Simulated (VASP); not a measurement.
# BeH2O2 (P2_12_12_1) in VASP: a series of runs, part 4 of 4

VASP 6.6.1. Earlier steps stand in the parts before.

## Step 5: Electric field gradients, r2SCAN (7.60 Å³/atom)

This run uses another cell than the first one, of 7.60 Å³/atom.

POSCAR

```
BeH2O2
1.0
    4.5784900481      0.0000000000      0.0000000000
    0.0000000000      4.6713000083      0.0000000000
    0.0000000000      0.0000000000      7.1080916611
Be H O
4 8 8
Direct
    0.0364798067      0.7002019792      0.6260597783
    0.4635201933      0.2997980208      0.1260597783
    0.5364798067      0.7997980208      0.3739402217
    0.9635201933      0.2002019792      0.8739402217
    0.2726927173      0.0931750884      0.5686851651
    0.2273072827      0.9068249116      0.0686851651
    0.7726927173      0.4068249116      0.4313148349
    0.7273072827      0.5931750884      0.9313148349
    0.3531494969      0.4245371716      0.7819456212
    0.1468505031      0.5754628284      0.2819456212
    0.8531494969      0.0754628284      0.2180543788
    0.6468505031      0.9245371716      0.7180543788
    0.1824436033      0.1102862825      0.0495002097
    0.3175563967      0.8897137175      0.5495002097
    0.6824436033      0.3897137175      0.9504997903
    0.8175563967      0.6102862825      0.4504997903
    0.1557047981      0.4080398226      0.7286911842
    0.3442952019      0.5919601774      0.2286911842
    0.6557047981      0.0919601774      0.2713088158
    0.8442952019      0.9080398226      0.7713088158
```

INCAR.step1

```
ALGO = Normal
EDIFF = 1E-4
ENCUT = 520
GGA = PE
ISMEAR = -1
LASPH = T
LCHARG = F
LREAL = Auto
LWAVE = T
NBANDS = 48
NELM = 100
PREC = Accurate
SIGMA = 0.02
```

INCAR.step2

```
ALGO = Normal
EDIFF = 1E-8
ENCUT = 520
ISIF = 2
ISMEAR = -1
ISTART = 1
LASPH = T
LCHARG = F
LEFG = T
LMIXTAU = T
LREAL = Auto
LWAVE = F
METAGGA = R2SCAN
NBANDS = 48
NELM = 100
PREC = Accurate
SIGMA = 0.02
```

KPOINTS

```
k-points
0
Gamma
  5 5 3
```

Potentials or basis: VASP PAW PBE potentials, release 64 (Be, H, O).

Started as:

```bash
$ cat potpaw_PBE.64/Be/POTCAR potpaw_PBE.64/H/POTCAR potpaw_PBE.64/O/POTCAR > POTCAR
$ cp INCAR.step1 INCAR
$ mpirun -np 1 vasp_std > vasp.out
$ cp INCAR.step2 INCAR
$ mpirun -np 1 vasp_std > vasp.out
```

OUTCAR:

```text
EDIFF = 1E-8
   ENCUT = 520
   ISIF = 2
   ISMEAR = -1
   ISTART = 1
   LASPH = T
   LREAL = Auto
   METAGGA = R2SCAN
   NELM = 100
   PREC = Accurate

 ion  position               nearest neighbor table
   1  0.036  0.700  0.626-  17 1.64  14 1.65  16 1.65  20 1.67
   2  0.464  0.300  0.126-  18 1.64  13 1.65  15 1.65  19 1.67
   3  0.536  0.800  0.374-  19 1.64  16 1.65  14 1.65  18 1.67
   4  0.964  0.200  0.874-  20 1.64  15 1.65  13 1.65  17 1.67
   5  0.273  0.093  0.569-  14 0.98
   6  0.227  0.907  0.069-  13 0.98
   7  0.773  0.407  0.431-  16 0.98
   8  0.727  0.593  0.931-  15 0.98
   9  0.353  0.425  0.782-  17 0.98
  10  0.147  0.575  0.282-  18 0.98
  11  0.853  0.075  0.218-  19 0.98
  12  0.647  0.925  0.718-  20 0.98
  13  0.182  0.110  0.050-   6 0.98   2 1.65   4 1.65
  14  0.318  0.890  0.550-   5 0.98   1 1.65   3 1.65
  15  0.682  0.390  0.950-   8 0.98   4 1.65   2 1.65
  16  0.818  0.610  0.450-   7 0.98   3 1.65   1 1.65
  17  0.156  0.408  0.729-   9 0.98   1 1.64   4 1.67
  18  0.344  0.592  0.229-  10 0.98   2 1.64   3 1.67
  19  0.656  0.092  0.271-  11 0.98   3 1.64   2 1.67
  20  0.844  0.908  0.771-  12 0.98   4 1.64   1 1.67

[... 1116 lines left out ...]
  free  energy   TOTEN  =      -129.3357617195 eV

  energy  without entropy=     -129.3357617195  energy(sigma->0) =     -129.33576172

 Electric field gradients (V/A^2)
---------------------------------------------------------------------
 ion       V_xx      V_yy      V_zz      V_xy      V_xz      V_yz
---------------------------------------------------------------------
   1      -0.174    -0.635     0.808     0.069    -0.351     0.342
   2      -0.174    -0.635     0.808     0.069     0.351    -0.342
   3      -0.174    -0.635     0.808    -0.069     0.351     0.342
   4      -0.174    -0.635     0.808    -0.069    -0.351    -0.342
   5     -15.354    33.035   -17.681   -10.030    -2.038     6.004
   6     -15.354    33.035   -17.681   -10.030     2.038    -6.004
[... 12 lines left out ...]
  19      86.834   -46.645   -40.188   -16.618   -54.501   -18.491
  20      86.834   -46.645   -40.188   -16.618    54.501    18.491
---------------------------------------------------------------------

 Electric field gradients after diagonalization (V/A^2)
 (convention: |V_zz| > |V_xx| > |V_yy|)
----------------------------------------------------------------------
 ion       V_xx      V_yy      V_zz     asymmetry (V_yy - V_xx)/ V_zz
----------------------------------------------------------------------
   1      -0.752    -0.227     0.979       0.537
   2      -0.752    -0.227     0.979       0.537
   3      -0.752    -0.227     0.979       0.537
   4      -0.752    -0.227     0.979       0.537
   5     -18.865   -16.906    35.771       0.055
   6     -18.865   -16.906    35.771       0.055
[... 12 lines left out ...]
  19     -77.778   -29.791   107.568       0.446
  20     -77.778   -29.791   107.568       0.446
----------------------------------------------------------------------

           NMR quadrupolar parameters

 Cq : quadrupolar parameter    Cq=e*Q*V_zz/h
 eta: asymmetry parameters     (V_yy - V_xx)/ V_zz
 Q  : nuclear electric quadrupole moment in mb (millibarn)
----------------------------------------------------------------------
 ion       Cq(MHz)       eta       Q (mb)
----------------------------------------------------------------------
   1       0.002       0.537       1.000
   2       0.002       0.537       1.000
   3       0.002       0.537       1.000
   4       0.002       0.537       1.000
   5       0.086       0.055       1.000
   6       0.086       0.055       1.000
[... 12 lines left out ...]
  19       0.260       0.446       1.000
  20       0.260       0.446       1.000
----------------------------------------------------------------------
```

OUTCAR.step1:

```text
EDIFF = 1E-4
   ENCUT = 520
   GGA = PE
   ISMEAR = -1
   LASPH = T
[... 1121 lines left out ...]
      1.24852      0.43525      4.04227        -0.033108      0.091220      0.045538
      1.04072      4.23605      0.48822         0.033108     -0.091220      0.045538
[... 12 lines left out ...]
      3.00214      0.42957      1.92849        -0.122290      0.027933      0.055078
      3.86560      4.24173      5.48253         0.122290     -0.027933      0.055078
 -----------------------------------------------------------------------------------
    total drift:                               -0.000000      0.000000      0.000000

  FREE ENERGIE OF THE ION-ELECTRON SYSTEM (eV)
  ---------------------------------------------------
  free  energy   TOTEN  =      -116.3062032462 eV

  energy  without entropy=     -116.3062032462  energy(sigma->0) =     -116.30620325
```

It took 5.7 min on 1 thread of AMD EPYC 9R45 (Zen 5), shared host; peak memory 0.29 GiB.

Results:

```yaml
Free_energy: -129.3358 eV
Pressure: -4.5 GPa
Largest_force: 0.279 eV/Å
Band_gap_on_the_k_mesh: 5.97 eV
Largest_electric_field_gradient_by_atom: Be +1.0; H +35.8, +35.3 (each value once); O +108.4, +107.6 (each value once) V/Å²
```

Forces in eV/Å, atoms in the order of the input:
```
Be   0.015 -0.020 -0.001
Be  -0.015  0.020 -0.001
Be   0.015  0.020  0.001
Be  -0.015 -0.020  0.001
H    0.054 -0.273 -0.018
H   -0.054  0.273 -0.018
H    0.054  0.273  0.018
H   -0.054 -0.273  0.018
H   -0.253 -0.029 -0.095
H    0.253  0.029 -0.095
H   -0.253  0.029  0.095
H    0.253 -0.029  0.095
O    0.067 -0.164  0.001
O   -0.067  0.164  0.001
O    0.067  0.164 -0.001
O   -0.067 -0.164 -0.001
O    0.143  0.055  0.127
O   -0.143 -0.055  0.127
O    0.143 -0.055 -0.127
O   -0.143  0.055 -0.127
```

Stress tensor (GPa, compression positive):
```
-4.90  0.00  0.00
 0.00 -4.41  0.00
 0.00  0.00 -4.06
```

Electric field gradients, principal values (V/Å²):
| atom | least | middle | greatest (by size) |
| --- | --- | --- | --- |
| 1 Be | -0.227 | -0.752 | 0.979 |
| 2 Be | -0.227 | -0.752 | 0.979 |
| 3 Be | -0.227 | -0.752 | 0.979 |
| 4 Be | -0.227 | -0.752 | 0.979 |
| 5 H | -16.906 | -18.865 | 35.771 |
| 6 H | -16.906 | -18.865 | 35.771 |
| 7 H | -16.906 | -18.865 | 35.771 |
| 8 H | -16.906 | -18.865 | 35.771 |
| 9 H | -16.789 | -18.506 | 35.295 |
| 10 H | -16.789 | -18.506 | 35.295 |
| 11 H | -16.789 | -18.506 | 35.295 |
| 12 H | -16.789 | -18.506 | 35.295 |
| 13 O | -29.070 | -79.361 | 108.431 |
| 14 O | -29.070 | -79.361 | 108.431 |
| 15 O | -29.070 | -79.361 | 108.431 |
| 16 O | -29.070 | -79.361 | 108.431 |
| 17 O | -29.791 | -77.778 | 107.568 |
| 18 O | -29.791 | -77.778 | 107.568 |
| 19 O | -29.791 | -77.778 | 107.568 |
| 20 O | -29.791 | -77.778 | 107.568 |

Caveat: the cell stands under tension; without QUAD_EFG the Cq values of the log hold for a quadrupole moment of 1 mb, not for the nuclei; the PAW data sets were made with another functional, which shifts forces and pressure a little. A k mesh can miss the band edges.

## Step 6: Overview

```tsv
cell	gap on the mesh (eV)	pressure (GPa)	largest force (eV/Å)
a = 4.503, b = 4.594, c = 6.991 Å, 20 atoms	6.20	2.3	0.48
a = 4.518, b = 4.610, c = 7.015 Å, 20 atoms	6.15	0.8	0.32
a = 4.579, b = 4.672, c = 7.038 Å, 20 atoms	5.99	-3.6	0.27
a = 4.578, b = 4.671, c = 7.108 Å, 20 atoms	5.97	-4.5	0.28
```

Alike in all rows: task electric field gradients; level r2SCAN; potentials or basis VASP PAW PBE potentials, release 64 (Be, H, O); no spin polarisation; k mesh 5 × 5 × 3; cutoff (eV) 520; smearing fermi-dirac 0.02 eV.

Caveats: the PAW data sets were made with another functional, which shifts forces and pressure a little; the cell stands under tension (at least some runs).

Total energies depend on the potentials used, so only differences within one code and one set of settings carry meaning.
